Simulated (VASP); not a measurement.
# MgF2 (P4_2/mnm) in VASP: a series of runs, part 2 of 2

VASP 6.6.1. Earlier steps stand in the parts before.

## 3. Electric field gradients, LDA (10.52 Å³/atom)

This run uses another cell than the first one, of 10.52 Å³/atom.

INCAR reads:

```
  PREC = Accurate
  ENCUT = 620
  EDIFF = 1E-8
  ISMEAR = -1
  SIGMA = 0.02
  LREAL = False
  LASPH = True
  NELM = 120
  ALGO = Normal
  ISIF = 2
  LWAVE = False
  LCHARG = False
  GGA = CA
  LEFG = True
  NBANDS = 33
  GGA_COMPAT = False
```

KPOINTS reads:

```
regular mesh
0
Gamma
  5 5 7
```

POSCAR reads:

```
MgF2
1.0
    4.5902836292      0.0000000000      0.0000000000
    0.0000000000      4.5902836292      0.0000000000
    0.0000000000      0.0000000000      2.9956584505
Mg F
2 4
Direct
    0.0000000000      0.0000000000      0.0000000000
    0.5000000000      0.5000000000      0.5000000000
    0.3028000000      0.3028000000      0.0000000000
    0.1972000000      0.8028000000      0.5000000000
    0.6972000000      0.6972000000      0.0000000000
    0.8028000000      0.1972000000      0.5000000000
```

Potentials or basis: VASP PAW LDA potentials, release 64 (Mg_sv, F).

Launch:

```
cat potpaw_LDA.64/Mg_sv/POTCAR potpaw_LDA.64/F/POTCAR > POTCAR
mpirun -np 1 vasp_std > vasp.out
```

OUTCAR:

```text
PREC = Accurate
   ENCUT = 620
   EDIFF = 1E-8
   ISMEAR = -1
   LREAL = False
   LASPH = True
   NELM = 120
   ISIF = 2
   GGA = CA

 ion  position               nearest neighbor table
   1  0.000  0.000  0.000-   3 1.97   5 1.97   4 1.97   6 1.97   4 1.97   6 1.97
   2  0.500  0.500  0.500-   4 1.97   6 1.97   5 1.97   3 1.97   3 1.97   5 1.97
   3  0.303  0.303  0.000-   1 1.97   2 1.97   2 1.97
   4  0.197  0.803  0.500-   2 1.97   1 1.97   1 1.97
   5  0.697  0.697  0.000-   1 1.97   2 1.97   2 1.97
   6  0.803  0.197  0.500-   2 1.97   1 1.97   1 1.97

  LATTYP: Found a simple tetragonal cell.
 ALAT       =     4.5902836292
 C/A-ratio  =     0.6526085733

  Lattice vectors:

 A1 = (   4.5902836292,   0.0000000000,   0.0000000000)
 A2 = (   0.0000000000,   4.5902836292,   0.0000000000)
 A3 = (   0.0000000000,   0.0000000000,   2.9956584505)

Analysis of symmetry for initial positions (statically):
=====================================================================
 Subroutine PRICEL returns:
 Original cell was already a primitive cell.

 Routine SETGRP: Setting up the symmetry group for a
 simple tetragonal supercell.

 Subroutine GETGRP returns: Found 16 space group operations
 (whereof  8 operations were pure point group operations)
 out of a pool of 16 trial point group operations.

The static configuration has the point symmetry D_2h.
 The point group associated with its full space group is D_4h.

Analysis of symmetry for dynamics (positions and initial velocities):
=====================================================================
 Subroutine PRICEL returns:
 Original cell was already a primitive cell.

 Routine SETGRP: Setting up the symmetry group for a
 simple tetragonal supercell.

 Subroutine GETGRP returns: Found 16 space group operations
 (whereof  8 operations were pure point group operations)
 out of a pool of 16 trial point group operations.

The dynamic configuration has the point symmetry D_2h.
 The point group associated with its full space group is D_4h.

 Subroutine INISYM returns: Found 16 space group operations
 (whereof  8 operations are pure point group operations),
 and found     1 'primitive' translations

----------------------------------------------------------------------------------------

                                     Primitive cell

  volume of cell :      63.1206

  direct lattice vectors                    reciprocal lattice vectors
     4.590283629  0.000000000  0.000000000     0.217851462  0.000000000  0.000000000
     0.000000000  4.590283629  0.000000000     0.000000000  0.217851462  0.000000000
     0.000000000  0.000000000  2.995658451     0.000000000  0.000000000  0.333816427

  length of vectors
     4.590283629  4.590283629  2.995658451     0.217851462  0.217851462  0.333816427

  position of ions in fractional coordinates (direct lattice)
     0.000000000  0.000000000  0.000000000
     0.500000000  0.500000000  0.500000000
[... 105 lines left out ...]
  volume/ion in A,a.u.               =      10.52        70.99
  Fermi-wavevector in a.u.,A,eV,Ry     =   1.494278  2.823776 30.380005  2.232867
  Thomas-Fermi vector in A             =   2.606571
   LORBIT       =      0    0 simple, 1 ext, 2 COOP (PROOUT), +10 PAW based schemes
   GGA     = CA    functional components
   LHFCALC =     F    Hartree Fock is set to
   AEXX    =    0.0000 exact exchange contribution
   IVDW    =     0    specifies the selected vdW correction
   LEPSILON=     F    determine dielectric tensor
   LRPA    =     F    only Hartree local field effects (RPA)
 non-spin polarized calculation
  energy-cutoff  :      620.00
  volume of cell :       63.12
 maximum number of plane-waves:      2240
 NGX is ok and might be reduce to    40
   NGX = 19   NGY = 19   NGZ = 13

 number of electron      47.9999956 magnetization

 Free energy of the ion-electron system (eV)
  ---------------------------------------------------
  ext. energy  EPLUGINS =         0.00000000
  ---------------------------------------------------
  free energy    TOTEN  =       -34.58336225 eV

  energy without entropy =      -34.58336225  energy(sigma->0) =      -34.58336225

 E-fermi :  -0.9417     XC(G=0): -10.8350

 val. band max:       -1.5589946889   @ k =   0.0000   0.0000   0.0000
 cond. band min:       5.4690534379   @ k =   0.0000   0.0000   0.0000
 fundamental gap:      7.0280481268
 Fermi energy:        -0.9417326039

 k-point     1 :       0.0000    0.0000    0.0000
  band No.  band energies     occupation
      1     -71.2389      2.00000
      2     -71.2378      2.00000
      3     -38.7679      2.00000
      4     -38.7679      2.00000
      5     -38.7419      2.00000
      6     -38.7419      2.00000
[... 853 lines left out ...]
     32      14.1036      0.00000
     33      15.7497      0.00000

------------------------ aborting loop because EDIFF is reached ----------------------------------------

  FORCE on cell =-STRESS in cart. coord.  units (eV):
  Direction    XX          YY          ZZ          XY          YZ          ZX
  --------------------------------------------------------------------------------------
  -------------------------------------------------------------------------------------
  Total       -0.6678984     -0.6678984      0.0894675     -0.0000000      0.0000000      0.0000000
  in kB      -16.9531210    -16.9531210      2.2709348     -0.0000000      0.0000000      0.0000000
  external PRESSURE =     -10.5451024 kB  Pullay stress =       0.0000000 kB

 VOLUME and BASIS-vectors are now :
 -----------------------------------------------------------------------------
  energy-cutoff  :      620.00
  volume of cell :       63.12
      direct lattice vectors                 reciprocal lattice vectors
     4.590283629  0.000000000  0.000000000     0.217851462  0.000000000  0.000000000
     0.000000000  4.590283629  0.000000000     0.000000000  0.217851462  0.000000000
     0.000000000  0.000000000  2.995658451     0.000000000  0.000000000  0.333816427

 POSITION                                       TOTAL-FORCE (eV/Angst)
 -----------------------------------------------------------------------------------
      0.00000      0.00000      0.00000        -0.000000      0.000000      0.000000
      2.29514      2.29514      1.49783        -0.000000      0.000000      0.000000
      1.38994      1.38994      0.00000        -0.011569     -0.011569     -0.000000
      0.90520      3.68508      1.49783         0.011569     -0.011569      0.000000
      3.20035      3.20035      0.00000         0.011569      0.011569      0.000000
      3.68508      0.90520      1.49783        -0.011569      0.011569      0.000000
 -----------------------------------------------------------------------------------
    total drift:                                0.000000     -0.000000     -0.000000

  FREE ENERGIE OF THE ION-ELECTRON SYSTEM (eV)
  ---------------------------------------------------
  free  energy   TOTEN  =       -34.5833622500 eV

  energy  without entropy=      -34.5833622500  energy(sigma->0) =      -34.58336225

 Electric field gradients (V/A^2)
---------------------------------------------------------------------
 ion       V_xx      V_yy      V_zz      V_xy      V_xz      V_yz
---------------------------------------------------------------------
   1       2.366     2.366    -4.733    -3.876     0.000    -0.000
   2       2.366     2.366    -4.733     3.876     0.000    -0.000
   3      -7.509    -7.509    15.018    39.612    -0.000     0.000
   4      -7.509    -7.509    15.018   -39.612     0.000    -0.000
   5      -7.509    -7.509    15.018    39.612     0.000     0.000
   6      -7.509    -7.509    15.018   -39.612    -0.000    -0.000
---------------------------------------------------------------------

 Electric field gradients after diagonalization (V/A^2)
 (convention: |V_zz| > |V_xx| > |V_yy|)
----------------------------------------------------------------------
 ion       V_xx      V_yy      V_zz     asymmetry (V_yy - V_xx)/ V_zz
----------------------------------------------------------------------
   1      -4.733    -1.510     6.243       0.516
   2      -4.733    -1.510     6.243       0.516
   3      32.103    15.018   -47.121       0.363
   4      32.103    15.018   -47.121       0.363
   5      32.103    15.018   -47.121       0.363
   6      32.103    15.018   -47.121       0.363
----------------------------------------------------------------------

           NMR quadrupolar parameters

 Cq : quadrupolar parameter    Cq=e*Q*V_zz/h
 eta: asymmetry parameters     (V_yy - V_xx)/ V_zz
 Q  : nuclear electric quadrupole moment in mb (millibarn)
----------------------------------------------------------------------
 ion       Cq(MHz)       eta       Q (mb)
----------------------------------------------------------------------
   1       0.015       0.516       1.000
   2       0.015       0.516       1.000
   3      -0.114       0.363       1.000
   4      -0.114       0.363       1.000
   5      -0.114       0.363       1.000
   6      -0.114       0.363       1.000
----------------------------------------------------------------------
```

It took 69 s on 1 thread of AMD EPYC 7R43 (Zen 3), shared host; peak memory 0.15 GiB.

What came out:

| Quantity | Value |
| --- | --- |
| Free energy | -34.5834 eV |
| Pressure | -1.1 GPa |
| Largest force | 0.016 eV/Å |
| Band gap on the k mesh | 7.03 eV |
| Largest electric field gradient by atom | Mg +6.2; F -47.1 V/Å² |

Forces on the atoms (eV/Å):
```
Mg   0.000  0.000  0.000
Mg   0.000  0.000  0.000
F   -0.012 -0.012  0.000
F    0.012 -0.012  0.000
F    0.012  0.012  0.000
F   -0.012  0.012  0.000
```

Electric field gradients, principal values (V/Å²):
| atom | least | middle | greatest (by size) |
| --- | --- | --- | --- |
| 1 Mg | -1.510 | -4.733 | 6.243 |
| 2 Mg | -1.510 | -4.733 | 6.243 |
| 3 F | 15.018 | 32.103 | -47.121 |
| 4 F | 15.018 | 32.103 | -47.121 |
| 5 F | 15.018 | 32.103 | -47.121 |
| 6 F | 15.018 | 32.103 | -47.121 |

Caveat: without QUAD_EFG the Cq values of the log hold for a quadrupole moment of 1 mb, not for the nuclei.
